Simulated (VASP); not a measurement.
Runs of VASP 6.6.1 on Li2Se. The structure is that of space group Fm-3m (No. 225), or close to it. The cells are those of the table. 

| level | cell | cutoff (eV) | gap on the mesh (eV) | pressure (GPa) |
| --- | --- | --- | --- | --- |
| r2SCAN | a = 4.218 Å, angles 60.0°, 3 atoms | 830 | 3.45 | 0.3 |
| PBEsol | a = 4.302 Å, angles 60.0°, 3 atoms | 750 | 2.86 | -2.1 |
| PBEsol | a = 4.329 Å, angles 60.0°, 3 atoms | 750 | 2.88 | (b) |
| r2SCAN | a = 4.159 Å, angles 60.0°, 3 atoms | 830 | 3.41 | 1.9 |
| PBEsol | a = 4.246 Å, angles 60.0°, 3 atoms | 750 | (a) | -1.0 |
| PBEsol | a = 4.189 Å, angles 60.0°, 3 atoms | 750 | 2.80 | 0.4 |
| PBEsol | a = 4.274 Å, angles 60.0°, 3 atoms | 750 | 2.85 | -1.6 |
| PBEsol | a = 4.218 Å, angles 60.0°, 3 atoms | 750 | 2.82 | -0.3 |
| PBEsol | a = 4.159 Å, angles 60.0°, 3 atoms | 750 | (c) | 1.2 |

Alike in all rows: task single point; potentials or basis VASP PAW PBE potentials, release 64 (Se, Li_sv); no spin polarisation; k mesh 8 × 8 × 8; smearing fermi-dirac 0.05 eV.

Task: Estimate the missing entries.

Result: (a) 2.83; (b) -2.6; (c) 2.78.

Caveats: the PAW data sets were made with another functional, which shifts forces and pressure a little.

A k mesh can miss the band edges, and the runs leave out spin-orbit coupling on Se.

Wall times with 3 atoms in the input: PBEsol single point (7 runs), 20 to 23 s each on one MPI rank of Intel Xeon 6975P-C (Granite Rapids); r2SCAN single point (2 runs), 2.6 to 3 min each on one MPI rank of Intel Xeon Platinum 8259CL (Skylake/Cascade Lake). Launch command: `mpirun -np 1 vasp_std > vasp.out`. This isn't a like-for-like benchmark. The hosts were shared with other jobs, which can slow a run.
